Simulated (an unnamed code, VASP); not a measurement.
# One calculation of KTe6Br, two programs

```
K Te Br
1.0
     6.63686    0.00000    0.00000
    -3.31843    5.74769    0.00000
     0.00000    0.00000    6.35371
K Te Br
1 6 1
Cartesian
  0.0000 0.0000 3.1769
  3.3184 0.0000 4.7233
  -1.6592 2.8738 4.7233
  1.6592 2.8738 4.7233
  -1.6592 2.8738 1.6305
  3.3184 0.0000 1.6305
  1.6592 2.8738 1.6305
  0.0000 0.0000 0.0000
```

Alike in both runs: functional PBE; k mesh 6 × 6 × 6; occupations gaussian, width 0.1 eV; no spin polarisation.

The unnamed code relaxed the structure, and its values are those at the end. VASP's run is a single point on that final structure, the one shown.

|  | VASP | unnamed code |
| --- | --- | --- |
| version | VASP 6.6.1 | unnamed code |
| potentials or method | VASP PAW PBE potentials, release 64 (K_sv, Te, Br) | scalar-relativistic, plane waves, PAW |
| plane-wave cutoff (eV) | 520 | 420 |
| valence electrons in the cell | 52 | 112 |

|  | VASP | unnamed code | unnamed code less VASP |
| --- | --- | --- | --- |
| gap on the k mesh at the Fermi level (eV) | none | none | - |
| pressure (GPa) | 0.0 | 0.0 | +0.02 |

A gap of «none» marks a metal or a gap that the smearing closes. VASP's potentials hold 52 valence electrons a cell and the unnamed code's 112, so a difference there can come from the potentials and not from the codes.

Spin-orbit coupling is off throughout.

Cost of the runs:

- unnamed code: 6.9 min of wall time on 1 thread of an Arm Neoverse N1, started by `dft run input.yaml --threads 1 --pin off --max-ram 2560MiB --backend cpu --events-out ev --progress --plain --runs-dir out`.

Each time is that of a single run on a shared host, so it is rough. The unnamed code's time covers its whole relaxation, of 6 steps. The unnamed code was a development build. These times show the scale of the cost.
